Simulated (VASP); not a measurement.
## Cd2Te: relaxation of cell and atoms with PBE

Cd2Te:

```
CELL_PARAMETERS angstrom
4.05330 0.00000 0.00000
-2.02665 3.51026 0.00000
0.00000 0.00000 7.04025
ATOMIC_POSITIONS crystal
Cd 0.00000 0.00000 0.79090
Cd 0.00000 0.00000 0.20910
Te 0.00000 0.00000 0.50000
```

The cell was generated, and may not be a known phase.

| Property | Result |
| --- | --- |
| Program | VASP 6.6.1 |
| Task | relaxation of cell and atoms |
| Functional | PBE |
| Potentials or basis | VASP PAW PBE potentials, release 64 (Cd, Te) |
| Cutoff | 500 eV |
| k mesh | 6 × 6 × 3 |
| Occupations | gaussian, width 0.2 eV |
| Spin | no spin polarisation |
| Dipole correction | no |
| Further INCAR settings | ALGO = Normal; EDIFF = 1e-07; IBRION = 2; EDIFFG = -0.08; NSW = 36; ISIF = 3 |

```yaml
Relaxed_volume: 27.56 Å³/atom
Relaxed_cell: a = 3.149 Å, b = 3.149 Å, c = 9.630 Å, α = 90.00°, β = 90.00°, γ = 120.00°
Space_group_after_relaxing_to_0.1_Å: P6/mmm (No. 191)
Pressure_after_relaxing: 0.1 GPa
Largest_force_after_relaxing: 0.012 eV/Å
Band_gap_on_the_k_mesh: zero (bands 15 and 16 overlap by 1.15 eV)
```

Forces in eV/Å, atoms in the order of the input:
```
Cd   0.000  0.000 -0.012
Cd   0.000  0.000  0.012
Te   0.000  0.000  0.000
```

Final structure:
```xyz
3
Lattice="3.1486 0.0000 0.0000 -1.5743 2.7268 0.0000 0.0000 0.0000 9.6301" Properties=species:S:1:pos:R:3 pbc="T T T"
Cd    0.0000    0.0000    8.0621
Cd    0.0000    0.0000    1.5681
Te    0.0000    0.0000    4.8151
```

Levels at points of the mesh, in eV from the Fermi level:
| k point | band 11 | band 12 | band 13 | band 14 | band 15 | band 16 | band 17 | band 18 | band 19 |
| --- | --- | --- | --- | --- | --- | --- | --- | --- | --- |
| (0.00, 0.00, 0.00) | -8.15 | -6.61 | -6.28 | -2.36 | -0.63 | 3.98 | 3.98 | 5.74 | 8.73 |
| (0.50, 0.00, 0.00) | -7.92 | -6.32 | -2.19 | -0.84 | -0.80 | 0.07 | 0.89 | 2.41 | 3.76 |

Wall time 11 min on 1 thread of Intel Xeon 8481C (shared host), peak memory 0.24 GiB.

Caveat: the volume moved by over 15 % at a fixed basis, so the end points are rough; spin-orbit coupling is left out, which moves the levels of the heavy elements.
